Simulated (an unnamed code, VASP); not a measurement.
## Ca: VASP beside the unnamed code

```
Ca
1.0
     1.97128   -3.39549    0.00000
     1.97128    3.39549    0.00000
     0.00000    0.00000    6.50911
Ca
2
Cartesian
  1.9713 -2.2790 1.6273
  1.9713 2.2790 4.8818
```

Alike in both runs: task electric field gradients; functional PBEsol; k mesh 15 × 15 × 8; occupations fermi-dirac, width 0.05 eV; no spin polarisation.

|  | VASP | unnamed code |
| --- | --- | --- |
| version | VASP 6.6.1 | unnamed code |
| potentials or method | VASP PAW PBE potentials, release 64 (Ca_sv) | PAW with the unnamed code's default frozen-core files, scalar-relativistic |
| plane-wave cutoff (eV) | 520 | 420 |
| valence electrons in the cell | 20 | 20 |

VASP gave:

* pressure (GPa): -1.1
* traceless stress, the component that is largest in VASP (GPa): 0.18
* rms of the force components (eV/Å): 0.009
* size of Vzz on the site where it differs most (V/Å²): 4.0

Question: What did the unnamed code give for the same quantities?

Answer: Pressure (GPa): -1.1; traceless stress, the component that is largest in VASP (GPa): 0.18; rms of the force components (eV/Å): 0.009; size of Vzz on the site where it differs most (V/Å²): 3.9.

VASP's potentials were made for PBE, not for PBEsol. Atom by atom the forces differ by 0.000 eV/Å (rms over components). The functional is the same, so the differences come from potentials, cutoffs and numerics.
